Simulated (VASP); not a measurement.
Crystal: BaTe.

```xyz
2
Lattice="0.0000 3.5324 3.5324 3.5324 0.0000 3.5324 3.5324 3.5324 0.0000" Properties=species:S:1:pos:R:3 pbc="T T T"
Ba    0.0000    0.0000    0.0000
Te    3.5324    3.5324    3.5324
```

Base run:

```yaml
Program: VASP 6.6.1
Functional: PBE
Potentials_or_basis: VASP PAW PBE potentials, release 64 (Ba_sv, Te)
Cutoff: 520 eV
k_mesh: 4 × 4 × 4
Occupations: gaussian, width 0.01 eV
Spin: no spin polarisation
```

Its results: band gap on the k mesh 1.57 eV (least direct gap 1.95 eV); pressure 0.4 GPa.

Task: The run is repeated on the same cell with these changes: functional from PBE to r2SCAN; k mesh from 4 × 4 × 4 to 6 × 6 × 6. What comes out?

Result: Band gap on the k mesh 1.93 eV (least direct gap 2.32 eV); pressure 0.3 GPa.

Several settings changed at once.

Caveats: spin-orbit coupling is left out, which moves the levels of the heavy elements; the PAW data sets were made with another functional, which shifts forces and pressure a little (at least some runs).

A k mesh can miss the band edges.

Wall time of the runs with 2 atoms in the input: PBE single point, 18 s; r2SCAN single point, 90 s. They ran on one MPI rank of Intel Xeon Platinum 8275CL (Skylake/Cascade Lake). Launch command: `mpirun -np 1 vasp_std > vasp.out`. The times give a sense of scale, and aren't a controlled comparison. The hosts were shared with other jobs.
